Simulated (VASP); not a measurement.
# FeRu (P-6m2) in VASP: a series of runs

The runs below take FeRu through single point, with LDA.

All numbers are computed with VASP 6.6.1; they aren't measurements. Logs are shortened: lines on timing, memory, paths and dates and some standing lists are left out, and cuts for length are marked.

**1. The cell of the first run**

The structure is hexagonal, space group P-6m2 (No. 187). The conventional cell has a = 2.643 Å, b = 2.643 Å, c = 4.070 Å, α = 90.00°, β = 90.00°, γ = 120.00°. Within 3.4 Å of Fe (site symmetry -6m2) lie 6 Ru at 2.54 Å and 6 Fe at 2.64 Å. Ru (site symmetry -6m2) has 6 Fe at 2.54 Å and 6 Ru at 2.64 Å within 3.4 Å.

**2. Single point, LDA**

The input, INCAR:

```
SYSTEM = FeRu
PREC     = Accurate       ! precision mode
ENCUT    = 690            ! plane-wave cutoff, eV
EDIFF    = 1E-6           ! SCF threshold, eV
ISMEAR   = -1             ! smearing method
SIGMA    = 0.05           ! smearing width, eV
LREAL    = .FALSE.        ! projectors in reciprocal space
LASPH    = .TRUE.         ! aspherical terms in the spheres
NELM     = 120            ! most SCF steps
ALGO     = Normal         ! electronic algorithm
ISIF     = 2              ! what is computed and relaxed
LWAVE    = .FALSE.        ! write WAVECAR
LCHARG   = .FALSE.        ! write CHGCAR
GGA      = CA             ! functional
NBANDS   = 23             ! bands
GGA_COMPAT= .FALSE.
```

The input, KPOINTS:

```
regular mesh
0
G
  12 12 7
  0 0 0
```

The input, POSCAR:

```
FeRu
1.0
    2.6428014205      0.0000000000      0.0000000000
   -1.3214007102      2.2887331673      0.0000000000
    0.0000000000      0.0000000000      4.0702270000
Fe Ru
1 1
Direct
    0.0000000000      0.0000000000      0.5000000000
    0.6666666667      0.3333333333      0.0000000000
```

Potentials or basis: VASP PAW LDA potentials, release 64 (Fe_sv, Ru_sv).

Launch:

```sh
$ cat potpaw_LDA.64/Fe_sv/POTCAR potpaw_LDA.64/Ru_sv/POTCAR > POTCAR
$ mpirun -np 1 vasp_std > vasp.out
```

OUTCAR:

```text
SYSTEM = FeRu
   PREC = Accurate
   ENCUT = 690
   EDIFF = 1E-6
   ISMEAR = -1
   LREAL = .FALSE.
   LASPH = .TRUE.
   NELM = 120
   ISIF = 2
   GGA = CA

 ion  position               nearest neighbor table
   1  0.000  0.000  0.500-   2 2.54   2 2.54   2 2.54   2 2.54   2 2.54   2 2.54
   2  0.667  0.333  0.000-   1 2.54   1 2.54   1 2.54   1 2.54   1 2.54   1 2.54

  LATTYP: Found a hexagonal cell.
 ALAT       =     2.6428014205
 C/A-ratio  =     1.5401183640

  Lattice vectors:

 A1 = (   2.6428014205,   0.0000000000,   0.0000000000)
 A2 = (  -1.3214007102,   2.2887331673,   0.0000000000)
 A3 = (   0.0000000000,   0.0000000000,   4.0702270000)

Analysis of symmetry for initial positions (statically):
=====================================================================
 Subroutine PRICEL returns:
 Original cell was already a primitive cell.

 Routine SETGRP: Setting up the symmetry group for a
 hexagonal supercell.

 Subroutine GETGRP returns: Found 12 space group operations
 (whereof 12 operations were pure point group operations)
 out of a pool of 24 trial point group operations.

The static configuration has the point symmetry D_3h.

Analysis of symmetry for dynamics (positions and initial velocities):
=====================================================================
 Subroutine PRICEL returns:
 Original cell was already a primitive cell.

 Routine SETGRP: Setting up the symmetry group for a
 hexagonal supercell.

 Subroutine GETGRP returns: Found 12 space group operations
 (whereof 12 operations were pure point group operations)
 out of a pool of 24 trial point group operations.

The dynamic configuration has the point symmetry D_3h.

 Subroutine INISYM returns: Found 12 space group operations
 (whereof 12 operations are pure point group operations),
 and found     1 'primitive' translations

----------------------------------------------------------------------------------------

                                     Primitive cell

  volume of cell :      24.6194

  direct lattice vectors                    reciprocal lattice vectors
     2.642801421  0.000000000  0.000000000     0.378386356  0.218461465  0.000000000
    -1.321400710  2.288733167  0.000000000     0.000000000  0.436922929  0.000000000
     0.000000000  0.000000000  4.070227000     0.000000000  0.000000000  0.245686543

  length of vectors
[... 72 lines left out ...]
 SYSTEM =  FeRu
   PREC   = accura    normal or accurate (medium, high low for compatibility)
   ISTART =      0    job   : 0-new  1-cont  2-samecut
   ICHARG =      2    charge: 1-file 2-atom 10-const
   ISPIN  =      1    spin polarized calculation?
   LNONCOLLINEAR =      F non collinear calculations
   LSORBIT =      F    spin-orbit coupling
   LASPH  =      T    aspherical Exc in radial PAW
   ENCUT  =  690.0 eV  50.71 Ry    7.12 a.u.   5.66  5.66  8.72*2*pi/ulx,y,z
   NELM   =    120;   NELMIN=  2; NELMDL= -5     # of ELM steps
   EDIFF  = 0.1E-05   stopping-criterion for ELM
   LREAL  =      F    real-space projection
   EDIFFG = 0.1E-04   stopping-criterion for IOM
   NSW    =      0    number of steps for IOM
   IBRION =     -1    ionic relax: 0-MD 1-quasi-New 2-CG
   NFREE  =      0    steps in history (QN), initial steepest desc. (CG)
   ISIF   =      2    stress and relaxation
   ISYM   =      2    0-nonsym 1-usesym 2-fastsym
   POTIM  = 0.5000    time-step for ionic-motion
   TEBEG  =    0.0;   TEEND  =   0.0 temperature during run
   PSTRESS=    0.0 pullay stress
   NELECT =      32.0000    total number of electrons
   NUPDOWN=      -1.0000    fix difference up-down
   EMIN   =  10.00;   EMAX   =-10.00  energy-range for DOS
   EFERMI =   0.00;   METHOD = LEGACY
   ISMEAR =    -1;   SIGMA  =   0.05  broadening in eV -4-tet -1-fermi 0-gaus
   EFERMI_NEDOS =   21; number of points for ismear=-14 and -15
   IALGO  =     38    algorithm
   IMIX   =      4    mixing-type and parameters
     AMIX     =   0.40;   BMIX     =  1.00
     AMIX_MAG =   1.60;   BMIX_MAG =  1.00
  volume/ion in A,a.u.               =      12.31        83.07
  Fermi-wavevector in a.u.,A,eV,Ry     =   1.786619  3.376221 43.429918  3.192009
  Thomas-Fermi vector in A             =   2.850164
   LORBIT       =      0    0 simple, 1 ext, 2 COOP (PROOUT), +10 PAW based schemes
   GGA     = CA    functional components
   LHFCALC =     F    Hartree Fock is set to
   AEXX    =    0.0000 exact exchange contribution
   IVDW    =     0    specifies the selected vdW correction
   LEPSILON=     F    determine dielectric tensor
   LRPA    =     F    only Hartree local field effects (RPA)
 non-spin polarized calculation
  energy-cutoff  :      690.00
  volume of cell :       24.62
 maximum number of plane-waves:      1031
 NGX is ok and might be reduce to    24
   NGX = 11   NGY = 11   NGZ = 17

 number of electron      31.9999993 magnetization

 Free energy of the ion-electron system (eV)
  ---------------------------------------------------
  ext. energy  EPLUGINS =         0.00000000
  ---------------------------------------------------
  free energy    TOTEN  =       -19.91838296 eV

  energy without entropy =      -19.90016147  energy(sigma->0) =      -19.90927222

 E-fermi :  13.6882     XC(G=0): -14.4149

 val. band max:       13.6846900079   @ k =   0.1667   0.0833   0.2857
 cond. band min:      13.6921850350   @ k =   0.3333   0.0833   0.2857
 fundamental gap:      0.0074950271
 Fermi energy:        13.6881597113

 k-point     1 :       0.0000    0.0000    0.0000
  band No.  band energies     occupation
      1     -72.3674      2.00000
      2     -58.9656      2.00000
      3     -39.0464      2.00000
      4     -38.8115      2.00000
      5     -38.8115      2.00000
      6     -29.1498      2.00000
[... 613 lines left out ...]
     22      25.5699      0.00000
     23      29.0772      0.00000

 [... further k-points ...]
[... 5 lines left out ...]
  --------------------------------------------------------------------------------------
  -------------------------------------------------------------------------------------
  Total       -3.1502208     -3.1502208     -3.0642228     -0.0000000      0.0000000      0.0000000
  in kB     -205.0091558   -205.0091558   -199.4126021     -0.0000000      0.0000000      0.0000000
  external PRESSURE =    -203.1436379 kB  Pullay stress =       0.0000000 kB

 VOLUME and BASIS-vectors are now :
 -----------------------------------------------------------------------------
  energy-cutoff  :      690.00
  volume of cell :       24.62
      direct lattice vectors                 reciprocal lattice vectors
     2.642801421  0.000000000  0.000000000     0.378386356  0.218461465  0.000000000
    -1.321400710  2.288733167  0.000000000     0.000000000  0.436922929  0.000000000
     0.000000000  0.000000000  4.070227000     0.000000000  0.000000000  0.245686543

 POSITION                                       TOTAL-FORCE (eV/Angst)
 -----------------------------------------------------------------------------------
      0.00000      0.00000      2.03511        -0.000000      0.000000      0.000000
      1.32140      0.76291      0.00000         0.000000      0.000000      0.000000
 -----------------------------------------------------------------------------------
    total drift:                               -0.000000      0.000000      0.000000

  FREE ENERGIE OF THE ION-ELECTRON SYSTEM (eV)
  ---------------------------------------------------
  free  energy   TOTEN  =       -19.9183829649 eV

  energy  without entropy=      -19.9001614720  energy(sigma->0) =      -19.90927222
```

Wall time 44 s (1 thread of Intel Xeon Platinum 8488C (Sapphire Rapids), shared host); peak memory 0.18 GiB.

Results:

* Free energy: -19.9184 eV
* Pressure: -20.3 GPa
* Band gap on the k mesh: zero (bands 16 and 17 overlap by 1.89 eV)

Caveat: the cell stands under tension; the run has no spin polarisation.

**3. Single point, LDA, collinear spin, ferromagnetic start (10.09 Å³/atom)**

This run uses another cell than the first one, of 10.09 Å³/atom.

The input, INCAR:

```
SYSTEM = FeRu
ALGO = Normal
EDIFF = 1E-6
ENCUT = 690
GGA = CA
GGA_COMPAT = .FALSE.
ISIF = 2
ISMEAR = -1
ISPIN = 2
LASPH = .TRUE.
LCHARG = .FALSE.
LMAXMIX = 4
LORBIT = 11
LREAL = .FALSE.
LWAVE = .FALSE.
MAGMOM = 3 1.5
NBANDS = 27
NELM = 200
PREC = Accurate
SIGMA = 0.05
```

The input, KPOINTS:

```
k-points
0
G
  12 12 7
  0 0 0
```

The input, POSCAR:

```
FeRu
1.0
    2.4736361305      0.0000000000      0.0000000000
   -1.2368180653      2.1422317288      0.0000000000
    0.0000000000      0.0000000000      3.8096924304
Fe Ru
1 1
Direct
    0.0000000000      0.0000000000      0.5000000000
    0.6666666667      0.3333333333      0.0000000000
```

Potentials or basis: VASP PAW LDA potentials, release 64 (Fe_sv, Ru_sv).

Launch:

```sh
$ cat potpaw_LDA.64/Fe_sv/POTCAR potpaw_LDA.64/Ru_sv/POTCAR > POTCAR
$ mpirun -np 1 vasp_std > vasp.out
```

OUTCAR:

```text
SYSTEM = FeRu
   EDIFF = 1E-6
   ENCUT = 690
   GGA = CA
   ISIF = 2
   ISMEAR = -1
   ISPIN = 2
   LASPH = .TRUE.
   LORBIT = 11
   LREAL = .FALSE.
   NELM = 200
   PREC = Accurate

 ion  position               nearest neighbor table
   1  0.000  0.000  0.500-   2 2.38   2 2.38   2 2.38   2 2.38   2 2.38   2 2.38
   2  0.667  0.333  0.000-   1 2.38   1 2.38   1 2.38   1 2.38   1 2.38   1 2.38

  LATTYP: Found a hexagonal cell.
 ALAT       =     2.4736361305
 C/A-ratio  =     1.5401183640

  Lattice vectors:

 A1 = (   2.4736361305,   0.0000000000,   0.0000000000)
 A2 = (  -1.2368180653,   2.1422317288,   0.0000000000)
 A3 = (   0.0000000000,   0.0000000000,   3.8096924304)

Analysis of symmetry for initial positions (statically):
[... 1657 lines left out ...]
  volume of cell :       20.19
      direct lattice vectors                 reciprocal lattice vectors
     2.473636131  0.000000000  0.000000000     0.404263177  0.233401454  0.000000000
    -1.236818065  2.142231729  0.000000000     0.000000000  0.466802908  0.000000000
     0.000000000  0.000000000  3.809692430     0.000000000  0.000000000  0.262488381

 POSITION                                       TOTAL-FORCE (eV/Angst)
 -----------------------------------------------------------------------------------
      0.00000      0.00000      1.90485         0.000000     -0.000000      0.000000
      1.23682      0.71408      0.00000        -0.000000      0.000000      0.000000
 -----------------------------------------------------------------------------------
    total drift:                               -0.000000      0.000000      0.000000

  FREE ENERGIE OF THE ION-ELECTRON SYSTEM (eV)
  ---------------------------------------------------
  free  energy   TOTEN  =       -19.5417030239 eV

  energy  without entropy=      -19.5270588169  energy(sigma->0) =      -19.53438092

 total charge

# of ion       s       p       d       tot
------------------------------------------
    1        2.221   6.074   5.642  13.937
    2        2.291   6.196   5.485  13.972
--------------------------------------------------
tot          4.512  12.270  11.126  27.909

 magnetization (x)

# of ion       s       p       d       tot
------------------------------------------
    1        0.000   0.000  -0.000  -0.000
    2        0.000   0.000   0.000   0.000
--------------------------------------------------
tot          0.000   0.000  -0.000  -0.000
```

It took 1.7 min on 1 thread of Intel Xeon Platinum 8259CL at 2.50GHz (Skylake/Cascade Lake), shared host; peak memory 0.22 GiB.

What came out:

```yaml
Free_energy: -19.5417 eV
Pressure: 61.0 GPa
Band_gap_on_the_k_mesh: zero (filled and empty bands overlap)
Net_moment: 0.00 μB per cell
Valence_electrons_inside_the_program's_atomic_spheres: Fe 13.94; Ru 13.97
```

Levels at points of the mesh, in eV from the Fermi level:
Spin up:
| k point | band 14 | band 15 | band 16 | band 17 | band 18 | band 19 |
| --- | --- | --- | --- | --- | --- | --- |
| (0.00, 0.00, 0.00) | -1.56 | -1.56 | -1.50 | -1.50 | 1.36 | 1.36 |
| (0.50, 0.00, 0.00) | -1.84 | -1.26 | 0.75 | 2.03 | 2.81 | 3.85 |
Spin down:
```tsv
k point	band 14	band 15	band 16	band 17	band 18	band 19
(0.00, 0.00, 0.00)	-1.56	-1.56	-1.50	-1.50	1.36	1.36
(0.50, 0.00, 0.00)	-1.84	-1.26	0.75	2.03	2.81	3.85
```

Caveat: the cell stands under pressure; the moments typed at the start vanished in this run.

The gap in the log of VASP goes by the Fermi energy; the results here count the filled bands.